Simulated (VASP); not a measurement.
# Cs: single point with PBE

The system is Cs.

```
CELL_PARAMETERS angstrom
0.00000 6.09783 6.09783
6.09783 0.00000 6.09783
6.09783 6.09783 0.00000
ATOMIC_POSITIONS crystal
Cs 0.75000 0.75000 0.75000
Cs 0.25000 0.25000 0.25000
```

- Program: VASP 6.6.1
- Task: single point
- Functional: PBE
- Potentials or basis: VASP PAW PBE potentials, release 64 (Cs_sv)
- Cutoff: 400 eV
- k mesh: 4 × 4 × 4
- Occupations: gaussian, width 0.1 eV
- Spin: no spin polarisation
- Dipole correction: no
- Further INCAR settings: ALGO = Normal; EDIFF = 1e-06; NBANDS = 16

The pressure is -0.3 GPa and the band gap on the k mesh is zero (bands 9 and 10 overlap by 0.32 eV).

Levels at points of the mesh, in eV from the Fermi level:
| k point | band 7 | band 8 | band 9 | band 10 | band 11 | band 12 |
| --- | --- | --- | --- | --- | --- | --- |
| (0.00, 0.00, 0.00) | -11.18 | -11.18 | -1.11 | 1.20 | 1.20 | 1.20 |
| (0.50, 0.00, 0.00) | -11.19 | -11.19 | -0.25 | -0.25 | 1.37 | 1.37 |
| (0.50, 0.50, 0.00) | -11.18 | -11.18 | -0.25 | 0.31 | 0.67 | 0.74 |

It took 88 s on 1 thread of AMD EPYC 7R43 64-Core Processor (Zen 3), with other jobs on the host, peak memory 0.35 GiB.

Caveat: spin-orbit coupling is left out, which moves the levels of the heavy elements.
